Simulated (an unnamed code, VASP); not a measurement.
AlN: VASP beside the unnamed code

```
Al N
1.0
     0.00000    2.00456    2.00456
     2.00456    0.00000    2.00456
     2.00456    2.00456    0.00000
Al N
1 1
Direct
  0.50000 0.50000 0.50000
  0.00000 0.00000 0.00000
```

Alike in both runs: functional LDA; k mesh 8 × 8 × 8; occupations gaussian, width 0.1 eV; no spin polarisation.

The unnamed code relaxed the structure, and its values are those at the end. VASP's run is a single point on that final structure, the one shown.

```csv
,VASP,unnamed code
version,VASP 6.6.1,unnamed code
potentials or method,"VASP PAW LDA potentials, release 64 (Al, N), cutoff 600 eV","scalar-relativistic, plane waves, PAW"
valence electrons in the cell,8,8
```

```tsv
	VASP	unnamed code	unnamed code less VASP
gap on the k mesh at the Fermi level (eV)	4.71	4.72	+0.012
least direct gap on the mesh (eV)	6.14	6.12	-0.020
pressure (GPa)	0.9	0.2	-0.68
```

LDA's correlation is that of Perdew and Zunger in VASP and of Perdew and Wang (1992) in the unnamed code.

Time and hardware:

|  | VASP | unnamed code |
| --- | --- | --- |
| wall time | not given | 1.2 s |
| run on | 1 core | 4 threads |
| processor | Intel Xeon 6975P-C (Granite Rapids) | Intel Xeon Platinum 8259CL (Skylake/Cascade Lake) |
| launch command | `mpirun -np 1 vasp_std > vasp.out` | `dft run input.yaml --threads 4 --pin off --max-ram 10240MiB --backend cpu --events-out ev --progress --plain --runs-dir out` |

Each run was timed once on a shared host, so it is rough. The unnamed code's time covers its whole relaxation, of 4 steps. The unnamed code was a development build. These times show the scale of the cost.
